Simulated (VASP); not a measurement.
AlRh2: single point with PBE

AlRh2:

```
Al Rh
1.0
    -0.00007    0.00056    2.74137
     4.28546   -0.00089   -0.00016
    -0.00072    7.46020    0.00130
Al Rh
2 4
Direct
  0.00002 0.50000 0.50001
  0.99998 0.99999 0.00000
  0.50000 0.00001 0.33380
  0.50000 0.50002 0.83380
  0.50001 0.49999 0.16620
  0.49999 0.00000 0.66620
```

| Item | Value |
| --- | --- |
| Program | VASP 6.6.1 |
| Task | single point |
| Functional | PBE |
| Potentials or basis | VASP PAW PBE potentials, release 64 (Al, Rh_pv) |
| Cutoff | 500 eV |
| k mesh | 8 × 6 × 4 |
| Occupations | gaussian, width 0.1 eV |
| Spin | no spin polarisation |
| Dipole correction | no |
| Further INCAR settings | ALGO = Normal; EDIFF = 1e-06; NBANDS = 42 |

- Pressure: 0.0 GPa
- Largest force: 0.012 eV/Å
- Band gap on the k mesh: zero (band 33 reaches 11.93 eV, above the bottom of band 34 at 9.55 eV)

Forces on the atoms (eV/Å):
```
Al   0.000  0.000  0.000
Al   0.000  0.000  0.000
Rh   0.002  0.011  0.000
Rh   0.002  0.011  0.000
Rh  -0.002 -0.011  0.000
Rh  -0.003 -0.011  0.000
```

Stress tensor (GPa, compression positive):
```
 0.09  0.02  0.00
 0.02  0.05 -0.01
 0.00 -0.01 -0.01
```

Levels at points of the mesh, in eV from the Fermi level:
```tsv
k point	band 31	band 32	band 33	band 34	band 35	band 36	band 37	band 38
(0.00, 0.00, 0.00)	-0.72	-0.49	-0.15	-0.13	0.17	0.24	2.87	4.04
(0.50, 0.00, 0.00)	-0.24	0.67	1.22	1.39	1.57	1.86	2.33	4.03
(0.00, 0.50, 0.00)	-0.96	-0.96	-0.69	-0.69	0.25	0.25	0.69	0.69
(0.50, 0.50, 0.00)	0.88	0.88	0.90	0.90	1.33	1.33	2.69	2.69
(0.00, 0.00, 0.50)	-0.32	-0.32	0.02	0.02	1.25	1.25	1.63	1.63
(0.50, 0.00, 0.50)	-0.60	-0.60	1.18	1.18	1.74	1.75	4.17	4.17
(0.00, 0.50, 0.50)	-0.78	-0.77	-0.49	-0.49	0.18	0.18	0.19	0.19
(0.50, 0.50, 0.50)	0.63	0.63	1.58	1.59	1.86	1.86	2.36	2.36
```

Wall time 7.7 min on 1 thread of Intel Xeon 8259CL (shared host), peak memory 0.36 GiB.
